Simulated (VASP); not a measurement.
Write the native input for VASP 6.6.1 that does the following.

| Item | Value |
| --- | --- |
| Task | single point |
| Functional | PBE |
| Potentials or basis | VASP PAW PBE potentials, release 64 (Al, In_d, H) |
| Cutoff | 500 eV |
| k mesh | 4 × 4 × 4 |
| Occupations | gaussian, width 0.1 eV |
| Spin | no spin polarisation |
| Dipole correction | no |
| Further INCAR settings | ALGO = Normal; EDIFF = 1e-06; NBANDS = 20 |

The structure of Al3InH lies in POSCAR:

```
Al3InH
1.0
    4.3039570182      0.0000000000      0.0000000000
    0.0000000000      4.3039570182      0.0000000000
    0.0000000000      0.0000000000      4.3039570182
Al In H
3 1 1
Direct
    0.0000000000      0.5000000000      0.5000000000
    0.5000000000      0.0000000000      0.5000000000
    0.5000000000      0.5000000000      0.0000000000
    0.0000000000      0.0000000000      0.0000000000
    0.5000000000      0.5000000000      0.5000000000
```

The cell was generated, and may not be a known phase.

One way to write it, as run:

INCAR

```
  PREC = Accurate
  ENCUT = 500
  EDIFF = 1E-6
  ISMEAR = 0
  SIGMA = 0.1
  LREAL = False
  LASPH = True
  NELM = 120
  ALGO = Normal
  ISIF = 2
  LWAVE = False
  LCHARG = False
  GGA = PE
  NBANDS = 20
  GGA_COMPAT = False
```

KPOINTS

```
regular mesh
0
Gamma
  4 4 4
```

Potentials or basis: VASP PAW PBE potentials, release 64 (Al, In_d, H).

Launch:

```sh
$ cat potpaw_PBE.64/Al/POTCAR potpaw_PBE.64/In_d/POTCAR potpaw_PBE.64/H/POTCAR > POTCAR
$ mpirun -np 1 vasp_std > vasp.out
```

Results of the run:

* Pressure: -0.2 GPa
* Band gap on the k mesh: zero (an odd number of electrons rules out a gap without spin polarisation)

Caveat: the k points lie up to 0.36 Å⁻¹ apart, too coarse for converged energies and pressures of a metal; spin-orbit coupling is left out, which moves the levels of the heavy elements.

Run time: 11 s on 1 thread of Intel(R) Xeon(R) Processor (Emerald Rapids), with other jobs on the host, peak memory 0.18 GiB.
